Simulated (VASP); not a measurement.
# InSb (R3m) in VASP: further runs

InSb is run at these levels: PBE; tasks: single point.

All numbers are computed with VASP 6.6.1; they aren't measurements. Logs are shortened: lines on timing, memory, paths and dates and some standing lists are left out, and cuts for length are marked.

**1. The cell of the first run**

The structure is trigonal, space group R3m (No. 160). Conventional cell: a = 4.703 Å, b = 4.703 Å, c = 11.377 Å, α = 90.00°, β = 90.00°, γ = 120.00°. Within 3.8 Å of In (site symmetry 3m) lie 4 Sb at 2.86 to 2.87 Å. Sb (site symmetry 3m) has 4 In at 2.86 to 2.87 Å within 3.8 Å.

**2. Single point, PBE (strained cell)**

INCAR reads:

```
SYSTEM = InSb
  PREC = Accurate
  ENCUT = 500
  EDIFF = 1E-6
  ISMEAR = 0
  SIGMA = 0.1
  LREAL = .FALSE.
  LASPH = .TRUE.
  NELM = 120
  ALGO = Normal
  ISIF = 2
  LWAVE = .FALSE.
  LCHARG = .FALSE.
  GGA = PE
  NBANDS = 16
  GGA_COMPAT = .FALSE.
```

KPOINTS reads:

```
regular mesh
0
G
  9 9 9
  0 0 0
```

POSCAR reads:

```
InSb
1.0
   -0.0276456484      3.2981258583      3.2981258583
    3.2981258583     -0.0276456484      3.2981258583
    3.2981258583      3.2981258583     -0.0276456484
In Sb
1 1
Direct
   -0.0006932195     -0.0006932195     -0.0006932195
    0.2506932195      0.2506932195      0.2506932195
```

Potentials or basis: VASP PAW PBE potentials, release 64 (In_d, Sb).

Command:

```bash
cat potpaw_PBE.64/In_d/POTCAR potpaw_PBE.64/Sb/POTCAR > POTCAR
mpirun -np 1 vasp_std > vasp.out
```

OUTCAR:

```text
SYSTEM = InSb
   PREC = Accurate
   ENCUT = 500
   EDIFF = 1E-6
   ISMEAR = 0
   LREAL = .FALSE.
   LASPH = .TRUE.
   NELM = 120
   ISIF = 2
   GGA = PE

 ion  position               nearest neighbor table
   1  0.999  0.999  0.999-   2 2.86   2 2.87   2 2.87   2 2.87
   2  0.251  0.251  0.251-   1 2.86   1 2.87   1 2.87   1 2.87

  LATTYP: Found a trigonal (rhomboedric) cell.
 ALAT       =     4.6643362482
 COS(alpha) =     0.4916005000

  Lattice vectors:

 A1 = (  -0.0276456484,   3.2981258583,   3.2981258583)
 A2 = (   3.2981258583,  -0.0276456484,   3.2981258583)
 A3 = (   3.2981258583,   3.2981258583,  -0.0276456484)

Analysis of symmetry for initial positions (statically):
=====================================================================
 Subroutine PRICEL returns:
 Original cell was already a primitive cell.

 Routine SETGRP: Setting up the symmetry group for a
 trigonal (rhombohedral) supercell.

 Subroutine GETGRP returns: Found  6 space group operations
 (whereof  6 operations were pure point group operations)
 out of a pool of 12 trial point group operations.

The static configuration has the point symmetry C_3v.

Analysis of symmetry for dynamics (positions and initial velocities):
=====================================================================
 Subroutine PRICEL returns:
 Original cell was already a primitive cell.

 Routine SETGRP: Setting up the symmetry group for a
 trigonal (rhombohedral) supercell.

 Subroutine GETGRP returns: Found  6 space group operations
 (whereof  6 operations were pure point group operations)
 out of a pool of 12 trial point group operations.

The dynamic configuration has the point symmetry C_3v.

 Subroutine INISYM returns: Found  6 space group operations
 (whereof  6 operations are pure point group operations),
 and found     1 'primitive' translations

----------------------------------------------------------------------------------------

                                     Primitive cell

  volume of cell :      72.6537

  direct lattice vectors                    reciprocal lattice vectors
    -0.027645648  3.298125858  3.298125858    -0.149708307  0.150973804  0.150973804
     3.298125858 -0.027645648  3.298125858     0.150973804 -0.149708307  0.150973804
     3.298125858  3.298125858 -0.027645648     0.150973804  0.150973804 -0.149708307

  length of vectors
     4.664336248  4.664336248  4.664336248     0.260765712  0.260765712  0.260765712

  position of ions in fractional coordinates (direct lattice)
     0.999306780  0.999306780  0.999306780
     0.250693220  0.250693220  0.250693220

  ion indices of the primitive-cell ions
   primitive index   ion index
                 1           1
                 2           2

----------------------------------------------------------------------------------------

 KPOINTS: regular mesh

Automatic generation of k-mesh.
 Grid dimensions read from file:
 generate k-points for:    9    9    9

 Generating k-lattice:

  Cartesian coordinates                     Fractional coordinates (reciprocal lattice)
    -0.016634256  0.016774867  0.016774867     0.111111111  0.000000000  0.000000000
     0.016774867 -0.016634256  0.016774867     0.000000000  0.111111111  0.000000000
     0.016774867  0.016774867 -0.016634256     0.000000000  0.000000000  0.111111111

  Length of vectors
     0.028973968  0.028973968  0.028973968

  Shift w.r.t. Gamma in fractional coordinates (k-lattice)
     0.000000000  0.000000000  0.000000000

 Subroutine IBZKPT returns following result:
 ===========================================

 Found     85 irreducible k-points:

 Following reciprocal coordinates:
            Coordinates               Weight
  0.000000  0.000000  0.000000      1.000000
  0.111111  0.000000 -0.000000      6.000000
  0.222222  0.000000  0.000000      6.000000
  0.333333 -0.000000 -0.000000      6.000000
  0.444444  0.000000  0.000000      6.000000
  0.111111  0.111111 -0.000000      6.000000
[... 16 lines left out ...]
 -0.333333  0.333333  0.000000      6.000000
  0.444444  0.444444  0.000000      6.000000
 [... further k-points ...]
   k-points           NKPTS =     85   k-points in BZ     NKDIM =     85   number of bands    NBANDS=     16
   number of dos      NEDOS =    301   number of ions     NIONS =      2
   total plane-waves  NPLWV =  46656
   dimension x,y,z NGX =    36 NGY =   36 NGZ =   36
   dimension x,y,z NGXF=    72 NGYF=   72 NGZF=   72
   ions per type =               1   1
   NGX,Y,Z   is equivalent  to a cutoff of  12.83, 12.83, 12.83 a.u.
   NGXF,Y,Z  is equivalent  to a cutoff of  25.66, 25.66, 25.66 a.u.
 SYSTEM =  InSb
   PREC   = accura    normal or accurate (medium, high low for compatibility)
   ISTART =      0    job   : 0-new  1-cont  2-samecut
   ICHARG =      2    charge: 1-file 2-atom 10-const
   ISPIN  =      1    spin polarized calculation?
   LNONCOLLINEAR =      F non collinear calculations
   LSORBIT =      F    spin-orbit coupling
   LASPH  =      T    aspherical Exc in radial PAW
   ENCUT  =  500.0 eV  36.75 Ry    6.06 a.u.   8.50  8.50  8.50*2*pi/ulx,y,z
   NELM   =    120;   NELMIN=  2; NELMDL= -5     # of ELM steps
   EDIFF  = 0.1E-05   stopping-criterion for ELM
   LREAL  =      F    real-space projection
   EDIFFG = 0.1E-04   stopping-criterion for IOM
   NSW    =      0    number of steps for IOM
   IBRION =     -1    ionic relax: 0-MD 1-quasi-New 2-CG
   NFREE  =      0    steps in history (QN), initial steepest desc. (CG)
   ISIF   =      2    stress and relaxation
   ISYM   =      2    0-nonsym 1-usesym 2-fastsym
   POTIM  = 0.5000    time-step for ionic-motion
   TEBEG  =    0.0;   TEEND  =   0.0 temperature during run
   PSTRESS=    0.0 pullay stress
   NELECT =      18.0000    total number of electrons
   NUPDOWN=      -1.0000    fix difference up-down
   EMIN   =  10.00;   EMAX   =-10.00  energy-range for DOS
   EFERMI =   0.00;   METHOD = LEGACY
   ISMEAR =     0;   SIGMA  =   0.10  broadening in eV -4-tet -1-fermi 0-gaus
   EFERMI_NEDOS =   21; number of points for ismear=-14 and -15
   IALGO  =     38    algorithm
   IMIX   =      4    mixing-type and parameters
     AMIX     =   0.40;   BMIX     =  1.00
     AMIX_MAG =   1.60;   BMIX_MAG =  1.00
  volume/ion in A,a.u.               =      36.33       245.15
  Fermi-wavevector in a.u.,A,eV,Ry     =   1.028205  1.943025 14.384151  1.057205
  Thomas-Fermi vector in A             =   2.162189
   LORBIT       =      0    0 simple, 1 ext, 2 COOP (PROOUT), +10 PAW based schemes
   GGA     = PE    functional components
   LHFCALC =     F    Hartree Fock is set to
   AEXX    =    0.0000 exact exchange contribution
   IVDW    =     0    specifies the selected vdW correction
   LEPSILON=     F    determine dielectric tensor
   LRPA    =     F    only Hartree local field effects (RPA)
 non-spin polarized calculation
 Gauss-broadening in eV      SIGMA  =   0.10
  energy-cutoff  :      500.00
  volume of cell :       72.65
 maximum number of plane-waves:      1868
 NGX is ok and might be reduce to    36
   NGX = 17   NGY = 17   NGZ = 17

 number of electron      18.0000006 magnetization

 Free energy of the ion-electron system (eV)
  ---------------------------------------------------
  ext. energy  EPLUGINS =         0.00000000
  ---------------------------------------------------
  free energy    TOTEN  =        -6.94981807 eV

  energy without entropy =       -6.94958294  energy(sigma->0) =       -6.94970050

 E-fermi :   4.4739     XC(G=0):  -8.4044

 val. band max:        4.4044386019   @ k =   0.0000   0.0000   0.0000
 cond. band min:       4.4830817067   @ k =   0.0000   0.0000   0.0000
 fundamental gap:      0.0786431048
 Fermi energy:         4.4738852930

 k-point     1 :       0.0000    0.0000    0.0000
  band No.  band energies     occupation
      1     -10.0485      2.00000
      2     -10.0478      2.00000
      3     -10.0478      2.00000
      4      -9.9801      2.00000
      5      -9.9801      2.00000
      6      -5.8853      2.00000
[... 8 lines left out ...]
     15      12.5768      0.00000
     16      12.5768      0.00000

 k-point     2 :       0.1111    0.0000   -0.0000
  band No.  band energies     occupation
      1     -10.0520      2.00000
      2     -10.0464      2.00000
      3     -10.0459      2.00000
      4      -9.9803      2.00000
      5      -9.9802      2.00000
      6      -5.7846      2.00000
[... 8 lines left out ...]
     15      11.9296      0.00000
     16      11.9750      0.00000

 k-point     3 :       0.2222    0.0000    0.0000
  band No.  band energies     occupation
      1     -10.0624      2.00000
      2     -10.0417      2.00000
      3     -10.0411      2.00000
      4      -9.9804      2.00000
      5      -9.9800      2.00000
      6      -5.4988      2.00000
[... 8 lines left out ...]
     15      11.5925      0.00000
     16      11.6890      0.00000

 k-point     4 :       0.3333   -0.0000   -0.0000
  band No.  band energies     occupation
      1     -10.0741      2.00000
      2     -10.0369      2.00000
      3     -10.0362      2.00000
      4      -9.9800      2.00000
      5      -9.9793      2.00000
      6      -5.0939      2.00000
[... 8 lines left out ...]
     15      12.0034      0.00000
     16      12.1525      0.00000

 k-point     5 :       0.4444    0.0000    0.0000
  band No.  band energies     occupation
      1     -10.0816      2.00000
      2     -10.0343      2.00000
      3     -10.0335      2.00000
      4      -9.9793      2.00000
      5      -9.9784      2.00000
      6      -4.7472      2.00000
[... 8 lines left out ...]
     15      12.9972      0.00000
     16      13.1810      0.00000

 k-point     6 :       0.1111    0.1111   -0.0000
  band No.  band energies     occupation
      1     -10.0559      2.00000
      2     -10.0444      2.00000
      3     -10.0439      2.00000
      4      -9.9814      2.00000
      5      -9.9792      2.00000
      6      -5.7497      2.00000
[... 8 lines left out ...]
     15      11.1912      0.00000
     16      12.6992      0.00000

 k-point     7 :       0.2222    0.1111   -0.0000
  band No.  band energies     occupation
      1     -10.0650      2.00000
      2     -10.0399      2.00000
      3     -10.0396      2.00000
      4      -9.9826      2.00000
      5      -9.9785      2.00000
      6      -5.5232      2.00000
[... 8 lines left out ...]
     15      11.7983      0.00000
     16      12.4469      0.00000

 k-point     8 :       0.3333    0.1111   -0.0000
  band No.  band energies     occupation
      1     -10.0753      2.00000
      2     -10.0357      2.00000
      3     -10.0346      2.00000
      4      -9.9829      2.00000
      5      -9.9778      2.00000
      6      -5.1505      2.00000
[... 8 lines left out ...]
     15      12.0638      0.00000
     16      12.6853      0.00000

 k-point     9 :       0.4444    0.1111   -0.0000
  band No.  band energies     occupation
      1     -10.0831      2.00000
      2     -10.0327      2.00000
      3     -10.0316      2.00000
      4      -9.9817      2.00000
      5      -9.9776      2.00000
      6      -4.7623      2.00000
[... 8 lines left out ...]
     15      12.8407      0.00000
     16      13.4956      0.00000
[... 172 lines left out ...]
 k-point    19 :      -0.2222    0.2222    0.0000
  band No.  band energies     occupation
      1     -10.0791      2.00000
      2     -10.0340      2.00000
      3     -10.0318      2.00000
      4      -9.9817      2.00000
      5      -9.9797      2.00000
      6      -4.9457      2.00000
[... 8 lines left out ...]
     15      12.6591      0.00000
     16      13.4494      0.00000

 k-point    20 :       0.3333    0.3333   -0.0000
  band No.  band energies     occupation
      1     -10.0954      2.00000
      2     -10.0231      2.00000
      3     -10.0221      2.00000
      4      -9.9904      2.00000
      5      -9.9745      2.00000
      6      -4.7861      2.00000
[... 8 lines left out ...]
     15      13.6534      0.00000
     16      14.3268      0.00000

 k-point    21 :       0.4444    0.3333   -0.0000
  band No.  band energies     occupation
      1     -10.1014      2.00000
      2     -10.0195      2.00000
      3     -10.0191      2.00000
      4      -9.9912      2.00000
      5      -9.9741      2.00000
      6      -4.4626      2.00000
[... 8 lines left out ...]
     15      14.1164      0.00000
     16      14.3150      0.00000

 k-point    22 :      -0.4444    0.3333   -0.0000
  band No.  band energies     occupation
      1     -10.1008      2.00000
      2     -10.0209      2.00000
      3     -10.0191      2.00000
      4      -9.9892      2.00000
      5      -9.9756      2.00000
      6      -4.2407      2.00000
[... 8 lines left out ...]
     15      13.2360      0.00000
     16      14.8342      0.00000

 k-point    23 :      -0.3333    0.3333    0.0000
  band No.  band energies     occupation
      1     -10.0951      2.00000
      2     -10.0248      2.00000
      3     -10.0225      2.00000
      4      -9.9854      2.00000
      5      -9.9782      2.00000
      6      -4.3008      2.00000
[... 8 lines left out ...]
     15      12.1661      0.00000
     16      15.1845      0.00000

 k-point    24 :       0.4444    0.4444    0.0000
  band No.  band energies     occupation
      1     -10.1082      2.00000
      2     -10.0156      2.00000
      3     -10.0144      2.00000
      4      -9.9939      2.00000
      5      -9.9729      2.00000
      6      -4.2453      2.00000
[... 8 lines left out ...]
     15      14.3358      0.00000
     16      14.7046      0.00000

 [... further k-points ...]

------------------------ aborting loop because EDIFF is reached ----------------------------------------

  FORCE on cell =-STRESS in cart. coord.  units (eV):
  Direction    XX          YY          ZZ          XY          YZ          ZX
  --------------------------------------------------------------------------------------
  -------------------------------------------------------------------------------------
  Total        0.0769447      0.0769447      0.0769447      0.0945859      0.0945859      0.0945859
  in kB        1.6968030      1.6968030      1.6968030      2.0858309      2.0858309      2.0858309
  external PRESSURE =       1.6968030 kB  Pullay stress =       0.0000000 kB

 VOLUME and BASIS-vectors are now :
 -----------------------------------------------------------------------------
  energy-cutoff  :      500.00
  volume of cell :       72.65
      direct lattice vectors                 reciprocal lattice vectors
    -0.027645648  3.298125858  3.298125858    -0.149708307  0.150973804  0.150973804
     3.298125858 -0.027645648  3.298125858     0.150973804 -0.149708307  0.150973804
     3.298125858  3.298125858 -0.027645648     0.150973804  0.150973804 -0.149708307

 POSITION                                       TOTAL-FORCE (eV/Angst)
 -----------------------------------------------------------------------------------
      6.56405      6.56405      6.56405         0.000628      0.000628      0.000628
      1.64671      1.64671      1.64671        -0.000628     -0.000628     -0.000628
 -----------------------------------------------------------------------------------
    total drift:                               -0.000022     -0.000022     -0.000022

  FREE ENERGIE OF THE ION-ELECTRON SYSTEM (eV)
  ---------------------------------------------------
  free  energy   TOTEN  =        -6.9498180687 eV

  energy  without entropy=       -6.9495829365  energy(sigma->0) =       -6.94970050
```

Run time: 71 s. Hardware: 1 thread of Intel Xeon 8481C, shared host; peak memory 0.26 GiB.

Results:

* Free energy: -6.9498 eV
* Pressure: 0.2 GPa
* Band gap on the k mesh: 0.08 eV

Caveat: the cell differs from its parent crystal (strained cell); semilocal functionals underestimate gaps, and a narrow one can read as zero; spin-orbit coupling is left out, which moves the levels of the heavy elements. A k mesh can miss the band edges.

[end of part 1 of 2]
